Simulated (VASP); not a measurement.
# GaCo (Pm-3m) in VASP: elastic constants with PBE

Aim: the elastic constants of GaCo with PBE.

Everything below comes from runs of VASP 6.6.1. Logs are shortened: lines on timing, memory, paths and dates and some standing lists are left out, and cuts for length are marked.

**1. The cell of the first run**

The structure is cubic, space group Pm-3m (No. 221). The conventional cell has a = 2.882 Å, b = 2.882 Å, c = 2.882 Å, α = 90.00°, β = 90.00°, γ = 90.00°. Within 3.3 Å of Ga (site symmetry m-3m) lie 8 Co at 2.50 Å and 6 Ga at 2.88 Å. Within 3.3 Å of Co (site symmetry m-3m) lie 8 Ga at 2.50 Å and 6 Co at 2.88 Å.

**2. Elastic constants, PBE**

Contents of INCAR:

```
SYSTEM = GaCo
ALGO = Normal
EDIFF = 1E-8
ENCUT = 600
GGA = PE
IBRION = 6
ISIF = 3
ISMEAR = 0
LASPH = .TRUE.
LCHARG = .TRUE.
LREAL = .FALSE.
LWAVE = .FALSE.
NBANDS = 18
NELM = 100
NFREE = 2
NSW = 1
POTIM = 0.015
PREC = Accurate
SIGMA = 0.2
```

Contents of KPOINTS:

```
k-points
0
G
  14 14 14
  0 0 0
```

Contents of POSCAR:

```
GaCo
1.0
    2.8821047235      0.0000000000      0.0000000000
    0.0000000000      2.8821047235      0.0000000000
    0.0000000000      0.0000000000      2.8821047235
Ga Co
1 1
Direct
    0.5000000000      0.5000000000      0.5000000000
    0.0000000000      0.0000000000      0.0000000000
```

Potentials or basis: VASP PAW PBE potentials, release 64 (Ga_d, Co).

Launch:

```
$ cat potpaw_PBE.64/Ga_d/POTCAR potpaw_PBE.64/Co/POTCAR > POTCAR
$ mpirun -np 1 vasp_std > vasp.out
```

OUTCAR:

```text
SYSTEM = GaCo
   EDIFF = 1E-8
   ENCUT = 600
   GGA = PE
   IBRION = 6
   ISIF = 3
   ISMEAR = 0
   LASPH = .TRUE.
   LREAL = .FALSE.
   NELM = 100
   NFREE = 2
   NSW = 1
   POTIM = 0.015
   PREC = Accurate

 ion  position               nearest neighbor table
   1  0.500  0.500  0.500-   2 2.50   2 2.50   2 2.50   2 2.50   2 2.50   2 2.50   2 2.50   2 2.50

   2  0.000  0.000  0.000-   1 2.50   1 2.50   1 2.50   1 2.50   1 2.50   1 2.50   1 2.50   1 2.50

  LATTYP: Found a simple cubic cell.
 ALAT       =     2.8821047235

  Lattice vectors:

 A1 = (   2.8821047235,   0.0000000000,   0.0000000000)
 A2 = (   0.0000000000,   2.8821047235,   0.0000000000)
 A3 = (   0.0000000000,   0.0000000000,   2.8821047235)

Analysis of symmetry for initial positions (statically):
=====================================================================
 Subroutine PRICEL returns:
 Original cell was already a primitive cell.

 Routine SETGRP: Setting up the symmetry group for a
 simple cubic supercell.

 Subroutine GETGRP returns: Found 48 space group operations
 (whereof 48 operations were pure point group operations)
 out of a pool of 48 trial point group operations.

The static configuration has the point symmetry O_h .

Analysis of symmetry for dynamics (positions and initial velocities):
=====================================================================
 Subroutine PRICEL returns:
 Original cell was already a primitive cell.

 Routine SETGRP: Setting up the symmetry group for a
 simple cubic supercell.

 Subroutine GETGRP returns: Found 48 space group operations
 (whereof 48 operations were pure point group operations)
 out of a pool of 48 trial point group operations.

The dynamic configuration has the point symmetry O_h .

 Subroutine INISYM returns: Found 48 space group operations
 (whereof 48 operations are pure point group operations),
 and found     1 'primitive' translations

----------------------------------------------------------------------------------------

                                     Primitive cell

  volume of cell :      23.9403

  direct lattice vectors                    reciprocal lattice vectors
     2.882104723  0.000000000  0.000000000     0.346968655  0.000000000  0.000000000
     0.000000000  2.882104723  0.000000000     0.000000000  0.346968655  0.000000000
     0.000000000  0.000000000  2.882104723     0.000000000  0.000000000  0.346968655

  length of vectors
     2.882104723  2.882104723  2.882104723     0.346968655  0.346968655  0.346968655

  position of ions in fractional coordinates (direct lattice)
     0.500000000  0.500000000  0.500000000
     0.000000000  0.000000000  0.000000000

  ion indices of the primitive-cell ions
   primitive index   ion index
                 1           1
                 2           2

----------------------------------------------------------------------------------------

 KPOINTS: k-points

Automatic generation of k-mesh.
 Grid dimensions read from file:
 generate k-points for:   14   14   14

 Generating k-lattice:

  Cartesian coordinates                     Fractional coordinates (reciprocal lattice)
     0.024783475  0.000000000  0.000000000     0.071428571  0.000000000  0.000000000
     0.000000000  0.024783475  0.000000000     0.000000000  0.071428571  0.000000000
     0.000000000  0.000000000  0.024783475     0.000000000  0.000000000  0.071428571

  Length of vectors
     0.024783475  0.024783475  0.024783475

  Shift w.r.t. Gamma in fractional coordinates (k-lattice)
     0.000000000  0.000000000  0.000000000

 Subroutine IBZKPT returns following result:
 ===========================================

 Found    120 irreducible k-points:

 Following reciprocal coordinates:
            Coordinates               Weight
  0.000000  0.000000  0.000000      1.000000
  0.071429  0.000000  0.000000      6.000000
[... 47 lines left out ...]
   ISIF   =      3    stress and relaxation
   ISYM   =      2    0-nonsym 1-usesym 2-fastsym
   POTIM  = 0.0150    time-step for ionic-motion
   TEBEG  =    0.0;   TEEND  =   0.0 temperature during run
   PSTRESS=    0.0 pullay stress
   NELECT =      22.0000    total number of electrons
   NUPDOWN=      -1.0000    fix difference up-down
   EMIN   =  10.00;   EMAX   =-10.00  energy-range for DOS
   EFERMI =   0.00;   METHOD = LEGACY
   ISMEAR =     0;   SIGMA  =   0.20  broadening in eV -4-tet -1-fermi 0-gaus
   EFERMI_NEDOS =   21; number of points for ismear=-14 and -15
   IALGO  =     38    algorithm
   IMIX   =      4    mixing-type and parameters
     AMIX     =   0.40;   BMIX     =  1.00
     AMIX_MAG =   1.60;   BMIX_MAG =  1.00
  volume/ion in A,a.u.               =      11.97        80.78
  Fermi-wavevector in a.u.,A,eV,Ry     =   1.591620  3.007725 34.467002  2.533253
  Thomas-Fermi vector in A             =   2.690132
   LORBIT       =      0    0 simple, 1 ext, 2 COOP (PROOUT), +10 PAW based schemes
   GGA     = PE    functional components
   LHFCALC =     F    Hartree Fock is set to
   AEXX    =    0.0000 exact exchange contribution
   IVDW    =     0    specifies the selected vdW correction
   LEPSILON=     F    determine dielectric tensor
   LRPA    =     F    only Hartree local field effects (RPA)
 finite differences with symmetry
 non-spin polarized calculation
 Gauss-broadening in eV      SIGMA  =   0.20
  energy-cutoff  :      600.00
  volume of cell :       23.94
 maximum number of plane-waves:       840
 NGX is ok and might be reduce to    24
   NGX = 11   NGY = 11   NGZ = 11

--------------------------------------- Ionic step        1  -------------------------------------------

 number of electron      22.0000019 magnetization

 Free energy of the ion-electron system (eV)
  ---------------------------------------------------
  ext. energy  EPLUGINS =         0.00000000
  ---------------------------------------------------
  free energy    TOTEN  =       -10.49035262 eV

  energy without entropy =      -10.46481332  energy(sigma->0) =      -10.47758297

------------------------ aborting loop because EDIFF is reached ----------------------------------------

  FORCE on cell =-STRESS in cart. coord.  units (eV):
  Direction    XX          YY          ZZ          XY          YZ          ZX
  --------------------------------------------------------------------------------------
  -------------------------------------------------------------------------------------
  Total        0.0232829      0.0232829      0.0232829      0.0000000     -0.0000000      0.0000000
  in kB        1.5581848      1.5581848      1.5581848      0.0000000     -0.0000000      0.0000000
  external PRESSURE =       1.5581848 kB  Pullay stress =       0.0000000 kB
[... 89 lines left out ...]
  FREE ENERGIE OF THE ION-ELECTRON SYSTEM (eV)
  ---------------------------------------------------
  free  energy   TOTEN  =       -10.4861887602 eV

  energy  without entropy=      -10.4612566825  energy(sigma->0) =      -10.47372272

[... ionic steps 4 to 14 ...]

--------------------------------------- Ionic step       15  -------------------------------------------

 number of electron      22.0000012 magnetization

------------------------ aborting loop because EDIFF is reached ----------------------------------------
[... 67 lines left out ...]
--------------------------------------- Ionic step       17  -------------------------------------------

 number of electron      22.0000019 magnetization

 Free energy of the ion-electron system (eV)
  ---------------------------------------------------
  ext. energy  EPLUGINS =         0.00000000
  ---------------------------------------------------
  free energy    TOTEN  =       -10.48966186 eV

  energy without entropy =      -10.46412518  energy(sigma->0) =      -10.47689352

 E-fermi :   9.7155     XC(G=0): -13.1646

 val. band max:        9.6989453616   @ k =   0.5000   0.3571   0.0714
 cond. band min:       9.7377933922   @ k =   0.4286   0.2143   0.5000
 fundamental gap:      0.0388480306
 Fermi energy:         9.7155341682

 k-point     1 :       0.0000    0.0000    0.0000
  band No.  band energies     occupation
      1      -5.4396      2.00000
      2      -5.4396      2.00000
      3      -5.0973      2.00000
      4      -5.0973      2.00000
      5      -5.0973      2.00000
      6      -2.3115      2.00000
[... 481 lines left out ...]
      5      -5.1285      2.00000
      6       0.8291      2.00000
[... 10 lines left out ...]
     17      25.5039      0.00000
     18      26.4183      0.00000

 [... further k-points ...]

------------------------ aborting loop because EDIFF is reached ----------------------------------------

  FORCE on cell =-STRESS in cart. coord.  units (eV):
  Direction    XX          YY          ZZ          XY          YZ          ZX
  --------------------------------------------------------------------------------------
  -------------------------------------------------------------------------------------
  Total        0.0238381      0.0263520      0.0263520      0.0000000      0.0000000      0.0000000
  in kB        1.5953379      1.7635811      1.7635811      0.0000000      0.0000000      0.0000000
  external PRESSURE =       1.7075000 kB  Pullay stress =       0.0000000 kB
[... 17 lines left out ...]
  FREE ENERGIE OF THE ION-ELECTRON SYSTEM (eV)
  ---------------------------------------------------
  free  energy   TOTEN  =       -10.4896618568 eV

  energy  without entropy=      -10.4641251784  energy(sigma->0) =      -10.47689352

 INTERNAL STRAIN TENSORS FROM STRAINED CELLS
 ============================================

 INTERNAL STRAIN TENSOR FOR ION    1 for displacements in x,y,z  (eV/Angst):
          X           Y           Z          XY          YZ          ZX
  --------------------------------------------------------------------------------
  x     0.00000     0.00000     0.00000     0.00000     0.00000     0.00000
  y     0.00000     0.00000     0.00000     0.00000     0.00000     0.00000
  z     0.00000     0.00000     0.00000     0.00000     0.00000     0.00000

 INTERNAL STRAIN TENSORS FROM DISPLACED ATOMS
 ============================================

 INTERNAL STRAIN TENSOR FOR ION    1 for displacements in x,y,z  (eV/Angst):
          X           Y           Z          XY          YZ          ZX
  --------------------------------------------------------------------------------
  x     0.00000     0.00000     0.00000     0.00000     0.00000     0.00000
  y     0.00000     0.00000     0.00000     0.00000     0.00000     0.00000
  z     0.00000     0.00000     0.00000     0.00000     0.00000     0.00000

 INTERNAL STRAIN TENSOR FOR ION    2 for displacements in x,y,z  (eV/Angst):
          X           Y           Z          XY          YZ          ZX
  --------------------------------------------------------------------------------
  x     0.00000     0.00000     0.00000     0.00000     0.00000     0.00000
  y     0.00000     0.00000     0.00000     0.00000     0.00000     0.00000
  z     0.00000     0.00000     0.00000     0.00000     0.00000     0.00000

 Eigenvectors and eigenvalues of the dynamical matrix
 ----------------------------------------------------

   1 f  =    6.856897 THz    43.083152 2PiTHz  228.721452 cm-1    28.357833 meV
             X         Y         Z           dx          dy          dz
      1.441052  1.441052  1.441052     0.677261    0.000000   -0.000000
      0.000000  0.000000  0.000000    -0.735743    0.000000    0.000000
[... 21 lines left out ...]
   6 f/i=    0.004241 THz     0.026647 2PiTHz    0.141465 cm-1     0.017539 meV
             X         Y         Z           dx          dy          dz
      1.441052  1.441052  1.441052    -0.735743   -0.000000    0.000000
      0.000000  0.000000  0.000000    -0.677261   -0.000000    0.000000

--------------------------------------------------------------------------------------------------------

 ELASTIC MODULI CONTR FROM IONIC RELAXATION (kBar)
 Direction    XX          YY          ZZ          XY          YZ          ZX
 --------------------------------------------------------------------------------
 XX           0.0000      0.0000      0.0000      0.0000      0.0000      0.0000
 YY           0.0000      0.0000      0.0000      0.0000      0.0000      0.0000
 ZZ           0.0000      0.0000      0.0000      0.0000      0.0000      0.0000
 XY           0.0000      0.0000      0.0000      0.0000      0.0000      0.0000
 YZ           0.0000      0.0000      0.0000      0.0000      0.0000      0.0000
 ZX           0.0000      0.0000      0.0000      0.0000      0.0000      0.0000
 --------------------------------------------------------------------------------

 TOTAL ELASTIC MODULI (kBar)
 Direction    XX          YY          ZZ          XY          YZ          ZX
 --------------------------------------------------------------------------------
 XX        2158.8074   1573.3750   1573.3750     -0.0000      0.0000      0.0000
 YY        1573.3750   2158.8074   1573.3750      0.0000      0.0000     -0.0000
 ZZ        1573.3750   1573.3750   2158.8074     -0.0000     -0.0000     -0.0000
 XY          -0.0000      0.0000     -0.0000   1057.2253      0.0000      0.0000
 YZ           0.0000      0.0000     -0.0000      0.0000   1057.2253      0.0000
 ZX           0.0000     -0.0000     -0.0000      0.0000      0.0000   1057.2253
 --------------------------------------------------------------------------------
```

It took 18 min on 1 thread of Intel Xeon Platinum 8488C (Sapphire Rapids), shared host; peak memory 0.77 GiB.

Results:

| Item | Value |
| --- | --- |
| Elastic constants C11, C12, C44 | 216, 157, 106 GPa |
| Voigt bulk modulus | 177 GPa |
| Highest phonon frequency at Γ | 229 cm⁻¹ |

Phonon frequencies in cm⁻¹ (negative: imaginary):
| q point | frequencies |
| --- | --- |
| (0.000, 0.000, 0.000) | 0 0 0 229 229 229 |

Elastic tensor in Voigt notation (GPa, in the Cartesian axes of the cell as first typed):
```
216 157 157   0   0   0
157 216 157   0   0   0
157 157 216   0   0   0
  0   0   0 106   0   0
  0   0   0   0 106   0
  0   0   0   0   0 106
```

Clamped-ion elastic tensor (GPa):
```
216 157 157   0   0   0
157 216 157   0   0   0
157 157 216   0   0   0
  0   0   0 106   0   0
  0   0   0   0 106   0
  0   0   0   0   0 106
```

Caveat: the run has no spin polarisation. Spin polarisation is off, so any magnetic state and its effect on volume and gap are missing.
